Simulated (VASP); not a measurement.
The system is Tb4WO.

```
CELL_PARAMETERS angstrom
3.49908 0.00000 0.00000
-1.74954 3.03029 0.00000
0.00000 0.00000 13.24594
ATOMIC_POSITIONS crystal
Tb 0.33333 0.66667 0.87803
Tb 0.33333 0.66667 0.37132
Tb 0.66667 0.33333 0.62868
Tb 0.66667 0.33333 0.12197
W 0.00000 0.00000 0.00000
O 0.00000 0.00000 0.50000
```

The cell was generated, and may not be a known phase.

- Program: VASP 6.6.1
- Task: relaxation of cell and atoms
- Functional: PBE
- Potentials or basis: VASP PAW PBE potentials, release 64 (Tb_3, W_sv, O), 4f in core
- Cutoff: 600 eV
- k mesh: 5 × 5 × 2
- Occupations: gaussian, width 0.2 eV
- Spin: no spin polarisation

At the start: pressure 10.2 GPa; volume 23.41 Å³/atom.

**Question.** How do energy, volume and symmetry change on relaxing?

**Answer.** Over 11 steps the energy falls by 489.8 meV/atom and the volume is 23.29 Å³/atom (-0.5 %); space group P-3m1 (No. 164, to 0.1 Å) before and after.

Step by step:
| step | energy change (eV) | largest force (eV/Å) | pressure (GPa) | volume (Å³) |
| --- | --- | --- | --- | --- |
| 1 | 0.0000 | 5.2691 | 10.17 | 140.45 |
| 2 | -1.1569 | 1.4467 | -8.64 | 172.88 |
| 3 | -1.4322 | 1.4184 | -4.64 | 161.30 |
| 4 | -2.1683 | 1.2471 | -2.92 | 151.49 |
| 5 | -2.6409 | 0.2676 | 7.63 | 127.88 |
| 6 | -2.7828 | 0.6710 | 2.18 | 136.59 |
| 7 | -2.7957 | 0.5462 | 3.24 | 134.55 |
| 8 | -2.9125 | 0.3526 | -0.62 | 140.57 |
| 9 | -2.9172 | 0.2783 | -0.03 | 139.47 |
| 10 | -2.9337 | 0.1453 | 0.21 | 139.63 |
| 11 | -2.9387 | 0.0651 | 0.44 | 139.76 |

Final structure:
```yaml
crystal:
  lattice:
    - [3.46997, 0.00000, 0.00000]
    - [-1.73498, 3.00508, 0.00000]
    - [0.00000, 0.00000, 13.40316]
  atoms:
    - { symbol: Tb, position: [0.33333, 0.66667, 0.83623] }
    - { symbol: Tb, position: [0.33333, 0.66667, 0.39754] }
    - { symbol: Tb, position: [0.66667, 0.33333, 0.60246] }
    - { symbol: Tb, position: [0.66667, 0.33333, 0.16377] }
    - { symbol: W, position: [0.00000, 0.00000, 0.00000] }
    - { symbol: O, position: [0.00000, 0.00000, 0.50000] }
```

Caveat: the k points lie up to 0.42 Å⁻¹ apart in the final cell; the run has no spin polarisation; the relaxation stopped at a loose force limit of 0.08 eV/Å, so its end isn't a converged minimum.

Time and hardware: the PBE cell relaxation behind this (6 atoms in its input) took 14 min on one MPI rank of AMD EPYC 7R43 (Zen 3). Launch command: `mpirun -np 1 vasp_std > vasp.out`. The host was shared, so the time is rough.
